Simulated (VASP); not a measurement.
Set up this calculation in VASP 6.6.1, as the native input.

```yaml
Task: single point
Functional: PBE
Potentials_or_basis: VASP PAW PBE potentials, release 64 (Zr_sv)
Cutoff: 520 eV
k_mesh: 43 × 43 × 43
Occupations: fermi-dirac, width 0.0612256 eV
Spin: no spin polarisation
Dipole_correction: no
Further_INCAR_settings: ALGO = Normal; EDIFF = 1e-06; NBANDS = 12
```

The structure of Zr lies in POSCAR:

```
Zr
1.0
   -1.7512146071      1.7512146071      1.7512146071
    1.7512146071     -1.7512146071      1.7512146071
    1.7512146071      1.7512146071     -1.7512146071
Zr
1
Direct
    0.0000000000      0.0000000000      0.0000000000
```

This isn't the form of Zr at room conditions, which is hcp.

One way to write it, as run:

INCAR

```
PREC = Accurate ; ENCUT = 520
EDIFF = 1E-6 ; ISMEAR = -1
SIGMA = 0.06122561905347299 ; LREAL = F
LASPH = T ; NELM = 100
ALGO = Normal ; ISIF = 2
LWAVE = F ; LCHARG = F
GGA = PE ; NBANDS = 12
```

KPOINTS

```
regular mesh
0
Gamma
  43 43 43
```

Potentials or basis: VASP PAW PBE potentials, release 64 (Zr_sv).

Command:

```sh
$ cat potpaw_PBE.64/Zr_sv/POTCAR > POTCAR
$ mpirun -np 1 vasp_std > vasp.out
```

It gave:

```json
{
 "Pressure": "5.9 GPa",
 "Band gap on the k mesh": "zero (bands 6 and 7 overlap by 1.97 eV)"
}
```

Caveat: the cell stands under pressure.

Wall time 3.6 min on 1 thread of AMD EPYC 9R45 96-Core Processor (Zen 5) (shared host), peak memory 0.54 GiB.
